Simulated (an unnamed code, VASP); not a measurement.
## Al5GaAs6: VASP beside the unnamed code

The input INCAR:

```
  PREC = Accurate
  ENCUT = 600
  EDIFF = 1E-7
  ISMEAR = 0
  SIGMA = 0.1
  LREAL = False
  LASPH = True
  NELM = 80
  ALGO = Normal
  ISIF = 3
  LWAVE = False
  LCHARG = False
  GGA = PE
  IBRION = 2
  NSW = 90
  EDIFFG = -0.04
```

The input KPOINTS:

```
regular mesh
0
Gamma
  4 4 1
```

File POSCAR:

```
Al5GaAs6
1.0
    3.8380647000      0.0000000000      0.0000000000
    0.0000000000      3.8380647000      0.0000000000
    0.0000000000      0.0000000000     16.2835294700
Al Ga As
5 1 6
Direct
    0.0000000000      0.0000000000      0.6666666700
    0.5000000000      0.5000000000      0.8333333300
    0.0000000000      0.0000000000      0.0000000000
    0.5000000000      0.5000000000      0.1666666700
    0.0000000000      0.0000000000      0.3333333300
    0.5000000000      0.5000000000      0.5000000000
    0.5000000000      0.0000000000      0.9166666700
    0.0000000000      0.5000000000      0.0833333300
    0.5000000000      0.0000000000      0.2500000000
    0.0000000000      0.5000000000      0.4166666700
    0.5000000000      0.0000000000      0.5833333300
    0.0000000000      0.5000000000      0.7500000000
```

Input for the unnamed code:

```yaml
crystal:
  lattice:
    - [3.8380647, 0.0, 0.0]
    - [0.0, 3.8380647, 0.0]
    - [0.0, 0.0, 16.28352947]
  atoms:
    - { symbol: Al, position: [0.0, 0.0, 0.66666667] }
    - { symbol: Al, position: [0.5, 0.5, 0.83333333] }
    - { symbol: Al, position: [0.0, 0.0, 0.0] }
    - { symbol: Al, position: [0.5, 0.5, 0.16666667] }
    - { symbol: Al, position: [0.0, 0.0, 0.33333333] }
    - { symbol: Ga, position: [0.5, 0.5, 0.5] }
    - { symbol: As, position: [0.5, 0.0, 0.91666667] }
    - { symbol: As, position: [0.0, 0.5, 0.08333333] }
    - { symbol: As, position: [0.5, 0.0, 0.25] }
    - { symbol: As, position: [0.0, 0.5, 0.41666667] }
    - { symbol: As, position: [0.5, 0.0, 0.58333333] }
    - { symbol: As, position: [0.0, 0.5, 0.75] }
basis:
  ecutwfc: 420
kpoints:
  mp_grid: { grid: [4, 4, 1] }
hamiltonian:
  xc: pbe
scf:
  occupations: { method: gaussian, width: 0.1 }
  lower_state_search: "off"
output:
  forces: true
  stress: true
  eigenvalues: true
relax:
  adjacent_minimum: "off"
  f_tol: 0.04
  max_steps: 70
  cell: { stress_tol: 0.4 }
```

Alike in both runs: task relaxation of cell and atoms; functional PBE; k mesh 4 × 4 × 1; occupations gaussian, width 0.1 eV; no spin polarisation.

|  | VASP | unnamed code |
| --- | --- | --- |
| version | VASP 6.6.1 | unnamed code |
| potentials or method | VASP PAW PBE potentials, release 64 (Al, Ga_d, As), cutoff 600 eV | scalar-relativistic, plane waves, PAW |
| valence electrons in the cell | 58 | 118 |

|  | VASP | unnamed code | unnamed code less VASP |
| --- | --- | --- | --- |
| gap on the k mesh at the Fermi level, each at its own relaxed structure (eV) | 1.31 | 1.35 | +0.039 |
| relaxed volume (Å³/atom) | 23.66 | 23.51 | -0.153 |
| relaxed cell length with the largest relative difference (Å) | 4.083 | 4.073 | -0.0093 |

VASP's potentials hold 58 valence electrons a cell and the unnamed code's 118, so a difference there can come from the potentials and not from the codes.

Noted on VASP's run: the volume moved by over 15 %.

Time and hardware:

|  | VASP | unnamed code |
| --- | --- | --- |
| wall time | not given | 51 s |
| run on | 1 core | 1 thread |
| processor | AMD EPYC 9R45 (Zen 5) | Arm Neoverse V2 |
| launch command | `mpirun -np 1 vasp_std > vasp.out` | `dft run input.yaml --threads 1 --pin off --max-ram 2560MiB --backend cpu --events-out ev --progress --plain --runs-dir out` |

Each run was timed once on a shared host, so it is rough. The unnamed code's time covers its whole relaxation, of 5 steps. The unnamed code was a development build.
